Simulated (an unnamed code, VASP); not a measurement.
## Two plane-wave programs on Ir6O

```
Ir O
1.0
     5.42973    0.00000    0.00000
    -2.71487    4.70229    0.00000
     0.00000    0.00000   23.66826
Ir O
12 2
Direct
  0.33333 0.16667 0.33801
  0.33333 0.66667 0.33801
  0.83333 0.16667 0.33801
  0.83333 0.66667 0.33801
  0.66667 0.33333 0.43166
  0.66667 0.83333 0.43166
  0.16667 0.33333 0.43166
  0.16667 0.83333 0.43166
  0.00000 0.50000 0.52532
  0.00000 0.00000 0.52532
  0.50000 0.50000 0.52532
  0.50000 0.00000 0.52532
  0.25000 0.50000 0.61066
  0.25000 0.50000 0.66284
```

Alike in both runs: task single point; functional PBE; k mesh 6 × 6 × 1; occupations fermi-dirac, width 0.05 eV; no spin polarisation.

|  | VASP | unnamed code |
| --- | --- | --- |
| version | VASP 6.6.1 | unnamed code |
| potentials or method | VASP PAW PBE potentials, release 64 (Ir_sv_GW, O) | unnamed-code PAW |
| plane-wave cutoff (eV) | 520 | 420 |
| valence electrons in the cell | 216 | 216 |

|  | VASP | unnamed code | unnamed code less VASP |
| --- | --- | --- | --- |
| gap on the k mesh at the Fermi level (eV) | none | none | - |
| rms of the force components (eV/Å) | 0.523 | 0.330 | -0.1931 |

Atom by atom the forces differ by 0.214 eV/Å (rms over components). A gap of «none» marks a metal or a gap that the smearing closes.

Spin-orbit coupling is off throughout. Noted on VASP's run: the standard files for N, O and F lose accuracy on very short bonds.

Run times:

|  | VASP | unnamed code |
| --- | --- | --- |
| wall time | not given | 44 s |
| run on | 1 core | 4 threads |
| processor | Intel Xeon 6975P-C (Granite Rapids) | Arm Neoverse V1 |
| launch command | `mpirun -np 1 vasp_std > vasp.out` | `dft run input.yaml --threads 4 --pin off --max-ram 11264MiB --backend cpu --events-out ev --progress --plain --runs-dir out` |

Each run was timed once on a shared host, so it is rough. A run may also have computed things that aren't shown. The unnamed code was a development build.
